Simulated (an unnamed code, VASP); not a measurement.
# Two plane-wave programs on Si2W

```xyz
9
Lattice="4.6798 0.0000 0.0000 -2.3399 4.0528 0.0000 0.0000 0.0000 6.2120" Properties=species:S:1:pos:R:3 pbc="T T T"
Si    2.3399    2.4674    3.1060
Si   -0.9669    3.2601    5.1766
Si    0.9669    3.2601    1.0353
Si    0.0000    1.5854    3.1060
Si    3.3068    0.7927    5.1766
Si    1.3730    0.7927    1.0353
W    -1.1699    2.0264    1.0353
W     1.1699    2.0264    5.1766
W     2.3399    0.0000    3.1060
```

Alike in both runs: task single point; functional LDA; k mesh 9 × 9 × 6; occupations gaussian, width 0.03 eV; no spin polarisation.

|  | VASP | unnamed code |
| --- | --- | --- |
| version | VASP 6.6.1 | unnamed code |
| potentials or method | VASP PAW LDA potentials, release 64 (Si, W_sv), cutoff 520 eV | scalar-relativistic, plane waves, PAW |
| valence electrons in the cell | 66 | 66 |

The unnamed code gave:

```
gap on the k mesh at the Fermi level (eV)                     : 0.04
least direct gap on the mesh (eV)                             : 0.13
pressure (GPa)                                                : 14.1
traceless stress, the component that is largest in VASP (GPa) : 14.07
rms of the force components (eV/Å)                            : 1.518
```

Estimate VASP's values.

gap on the k mesh at the Fermi level (eV): 0.05; least direct gap on the mesh (eV): 0.13; pressure (GPa): 14.8; traceless stress, the component that is largest in VASP (GPa): 14.30; rms of the force components (eV/Å): 1.528.

LDA's correlation is that of Perdew and Zunger in VASP and of Perdew and Wang (1992) in the unnamed code. Atom by atom the forces differ by 0.009 eV/Å (rms over components).

Neither program's run includes spin-orbit coupling.

How long it took:

|  | VASP | unnamed code |
| --- | --- | --- |
| wall time | not given | 11 s |
| run on | 1 core | 4 threads |
| processor | Intel Xeon 6975P-C (Granite Rapids) | Arm Neoverse N1 |
| launch command | `mpirun -np 1 vasp_std > vasp.out` | `dft run input.yaml --threads 4 --pin off --max-ram 8192MiB --backend cpu --events-out ev --progress --plain --runs-dir out` |

Each time is that of a single run on a host shared with other jobs, which can slow it. A time includes anything else that the run computed. The unnamed code was a development build. These times show the scale of the cost.
